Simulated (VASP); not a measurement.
The system is NaCl.

```
CELL_PARAMETERS angstrom
2.86000 0.00000 0.00000
0.00000 2.86000 0.00000
0.00000 0.00000 2.86000
ATOMIC_POSITIONS crystal
Na 0.00000 0.00000 0.00000
Cl 0.50000 0.50000 0.50000
```

Program: VASP 6.6.1. Alike in all runs: level PBE; potentials or basis VASP PAW PBE potentials, release 64 (Na_pv, Cl); no spin polarisation; cell as given; smearing fermi-dirac 0.03 eV.

**Question.** Order these runs on this cell by their band gap on the k mesh, lowest first.
A. k mesh 3 × 3 × 3; cutoff (eV) 500
B. k mesh 13 × 13 × 13; cutoff (eV) 400
C. k mesh 4 × 4 × 4; cutoff (eV) 500
D. k mesh 7 × 7 × 7; cutoff (eV) 500

**Answer.** C (4.39 eV), B (4.58 eV), D (4.99 eV), A (7.04 eV).

Caveats: some runs use coarse meshes; an odd mesh through Γ misses points on the zone boundary, where band edges can lie (at least some runs).

A k mesh can miss the band edges, odd and even meshes differently.

Run times: 4 timed runs behind this (inputs of 2 atoms) needed 2.2 to 12 s of wall time each, on one MPI rank of AMD EPYC 9R45 (Zen 5). Launch command: `mpirun -np 1 vasp_std > vasp.out`. The hosts were shared with other jobs, which can slow a run.
